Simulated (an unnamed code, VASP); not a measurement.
One calculation of SnSe2, two programs

```
CELL_PARAMETERS angstrom
0.00000 3.29752 5.00426
2.31364 0.00000 5.00426
2.31364 3.29752 0.00000
ATOMIC_POSITIONS crystal
Sn 0.00000 0.00000 0.00000
Se 0.31972 0.31972 0.68028
Se 0.68028 0.68028 0.31972
```

Alike in both runs: task relaxation of cell and atoms; functional PBE; k mesh 6 × 6 × 6; occupations gaussian, width 0.1 eV; no spin polarisation.

|  | VASP | unnamed code |
| --- | --- | --- |
| version | VASP 6.6.1 | unnamed code |
| potentials or method | VASP PAW PBE potentials, release 64 (Sn_d, Se) | scalar-relativistic, plane waves, PAW |
| plane-wave cutoff (eV) | 600 | 420 |
| valence electrons in the cell | 26 | 46 |

|  | VASP | unnamed code | unnamed code less VASP |
| --- | --- | --- | --- |
| gap on the k mesh at the Fermi level, each at its own relaxed structure (eV) | none | none | - |
| relaxed volume (Å³/atom) | 24.25 | 30.23 | +5.978 |
| relaxed length of the cell vector where the two differ most in proportion (Å) | 3.717 | 4.362 | +0.6449 |

A gap of «none» marks a metal or a gap that the smearing closes. One of these differences is far larger than is usual between the two programs; its cause wasn't traced. VASP's potentials hold 26 valence electrons a cell and the unnamed code's 46, so a difference there can come from the potentials and not from the codes.

How long it took:

- unnamed code: 95 s of wall time on 1 thread of an Arm Neoverse V2, started by `dft run input.yaml --threads 1 --pin off --max-ram 2560MiB --backend cpu --events-out ev --progress --plain --runs-dir out`.

Each time is that of a single run on a host shared with other jobs, which can slow it. The unnamed code's time covers its whole relaxation, of 16 steps. The unnamed code was a development build.
